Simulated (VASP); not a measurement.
# Ru: single point with PBE

The system is Ru.

```
Ru
1.0
     0.00000    2.72716    2.72716
     2.72716    0.00000    2.72716
     2.72716    2.72716    0.00000
Ru
2
Direct
  0.00000 0.00000 0.00000
  0.25000 0.25000 0.25000
```

This isn't the form of Ru at room conditions, which is hcp.

```yaml
Program: VASP 6.6.1
Task: single point
Functional: PBE
Potentials_or_basis: VASP PAW PBE potentials, release 64 (Ru_pv)
Cutoff: 520 eV
k_mesh: 14 × 14 × 14
Occupations: gaussian, width 0.1 eV
Spin: no spin polarisation
```

The pressure is 0.2 GPa. The band gap on the k mesh is zero (bands 14 and 15 overlap by 0.92 eV).

Levels at points of the mesh, in eV from the Fermi level:
| k point | band 11 | band 12 | band 13 | band 14 | band 15 | band 16 | band 17 | band 18 |
| --- | --- | --- | --- | --- | --- | --- | --- | --- |
| (0.00, 0.00, 0.00) | -3.17 | -3.17 | -0.45 | -0.45 | -0.45 | 1.86 | 1.86 | 10.93 |
| (0.50, 0.00, 0.00) | -3.41 | -3.17 | -0.35 | 0.23 | 0.23 | 1.41 | 1.41 | 3.07 |
| (0.50, 0.50, 0.00) | -1.37 | -1.37 | -1.24 | -1.24 | 1.70 | 1.70 | 3.38 | 3.38 |

Wall time 65 s on 1 thread of Oxide Virtual Turin-like Processor (shared host), peak memory 0.18 GiB.
